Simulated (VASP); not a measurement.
## BeSiSb2: single point with r2SCAN

BeSiSb2:

```
CELL_PARAMETERS angstrom
4.03771 0.00000 0.00000
0.00000 4.03771 0.00000
0.00000 0.00000 5.66124
ATOMIC_POSITIONS crystal
Be 0.00000 0.00000 0.00000
Sb 0.00000 0.50000 0.22621
Sb 0.50000 0.00000 0.77379
Si 0.50000 0.50000 0.50000
```

- Program: VASP 6.6.1
- Task: single point
- Functional: r2SCAN
- Potentials or basis: VASP PAW PBE potentials, release 64 (Be, Sb, Si)
- Cutoff: 520 eV
- k mesh: 6 × 6 × 4
- Occupations: fermi-dirac, width 0.02 eV
- Spin: no spin polarisation

- Pressure: 4.9 GPa
- Largest force: 0.195 eV/Å
- Band gap on the k mesh: zero (filled and empty bands overlap)

Forces on the atoms (eV/Å):
```
Be   0.000  0.000  0.000
Sb   0.000  0.000 -0.195
Sb   0.000  0.000  0.195
Si   0.000  0.000  0.000
```

Stress tensor (GPa, compression positive):
```
4.82 0.00 0.00
0.00 4.82 0.00
0.00 0.00 5.19
```

Levels at points of the mesh, in eV from the Fermi level:
| k point | band 6 | band 7 | band 8 | band 9 | band 10 | band 11 |
| --- | --- | --- | --- | --- | --- | --- |
| (0.00, 0.00, 0.00) | -0.22 | -0.01 | -0.01 | 0.61 | 1.05 | 2.50 |
| (0.50, 0.00, 0.00) | -3.70 | -2.26 | -1.10 | 1.75 | 3.65 | 3.93 |
| (0.50, 0.50, 0.00) | -3.30 | -3.30 | -2.34 | -0.02 | 0.99 | 0.99 |
| (0.00, 0.00, 0.50) | -2.67 | -1.86 | -1.86 | 0.95 | 1.30 | 3.50 |
| (0.50, 0.00, 0.50) | -1.90 | -1.00 | -0.98 | 0.51 | 2.90 | 2.99 |
| (0.50, 0.50, 0.50) | -4.06 | -4.06 | -3.50 | 3.79 | 4.05 | 4.05 |

Wall time 100 s on 1 thread of Intel Xeon 8481C (shared host), peak memory 0.22 GiB.

Caveat: the cell stands under pressure; semilocal functionals underestimate gaps, and a narrow one can read as zero; the PAW data sets were made with another functional, which shifts forces and pressure a little; spin-orbit coupling is left out, which moves the levels of the heavy elements.
